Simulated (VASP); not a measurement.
Set up this calculation in VASP 6.6.1, as the native input.

- Task: single point
- Functional: LDA
- Potentials or basis: VASP PAW LDA potentials, release 64 (Be, Cl)
- Cutoff: 520 eV
- k mesh: 6 × 4 × 1
- Occupations: gaussian, width 0.1 eV
- Spin: no spin polarisation
- Dipole correction: yes
- Further INCAR settings: LREAL = Auto; ALGO = Normal; EDIFF = 1e-06; NBANDS = 46

The structure of Be24Cl lies in POSCAR:

```
Be24Cl
1.0
    4.4524297778      0.0000000000      0.0000000000
    0.0000000000      7.0331519559      0.0000000000
    0.0000000000      0.0000000000     19.7998741415
Be Cl
24 1
Direct
    0.0000000000      0.3750000000      0.2020214862
    0.0000000000      0.8750000000      0.2020214862
    0.5000000000      0.3750000000      0.2020214862
    0.5000000000      0.8750000000      0.2020214862
    0.2500000000      0.1250000000      0.2344789088
    0.2500000000      0.6250000000      0.2344789088
    0.7500000000      0.1250000000      0.2344789088
    0.7500000000      0.6250000000      0.2344789088
    0.2500000000      0.3750000000      0.2993937541
    0.2500000000      0.8750000000      0.2993937541
    0.7500000000      0.3750000000      0.2993937541
    0.7500000000      0.8750000000      0.2993937541
    0.0000000000      0.1250000000      0.3261495625
    0.0000000000      0.6250000000      0.3261495625
    0.5000000000      0.1250000000      0.3261495625
    0.5000000000      0.6250000000      0.3261495625
    0.0000000000      0.3750000000      0.3969669015
    0.0000000000      0.8750000000      0.3969669015
    0.5000000000      0.3750000000      0.3969669015
    0.5000000000      0.8750000000      0.3969669015
    0.2500000000      0.1250000000      0.4191882273
    0.2500000000      0.6250000000      0.4191882273
    0.7500000000      0.1250000000      0.4191882273
    0.7500000000      0.6250000000      0.4191882273
    0.4166666667      0.2500000000      0.5042628639
```

The input as run:

INCAR

```
PREC     = Accurate       # precision mode
ENCUT    = 520            # plane-wave cutoff, eV
EDIFF    = 1E-6           # SCF threshold, eV
ISMEAR   = 0              # smearing method
SIGMA    = 0.1            # smearing width, eV
LREAL    = Auto         
LASPH    = T              # aspherical terms in the spheres
NELM     = 60             # most SCF steps
ALGO     = Normal         # electronic algorithm
ISIF     = 2              # what is computed and relaxed
LWAVE    = F              # write WAVECAR
LCHARG   = F              # write CHGCAR
LDIPOL   = T            
IDIPOL   = 3            
DIPOL    = 0.5 0.5 0.321
NBANDS   = 46             # bands
```

KPOINTS

```
regular mesh
0
Gamma
  6 4 1
```

Potentials or basis: VASP PAW LDA potentials, release 64 (Be, Cl).

The run is started by

```console
$ cat potpaw_LDA.64/Be/POTCAR potpaw_LDA.64/Cl/POTCAR > POTCAR
$ mpirun -np 1 vasp_std > vasp.out
```

Results of the run:

- Largest force: 0.948 eV/Å
- Band gap on the k mesh: zero (an odd number of electrons rules out a gap without spin polarisation)

Run time: 18 min on 1 thread of Intel(R) Xeon(R) Platinum 8488C (Sapphire Rapids) (shared host), peak memory 0.61 GiB.
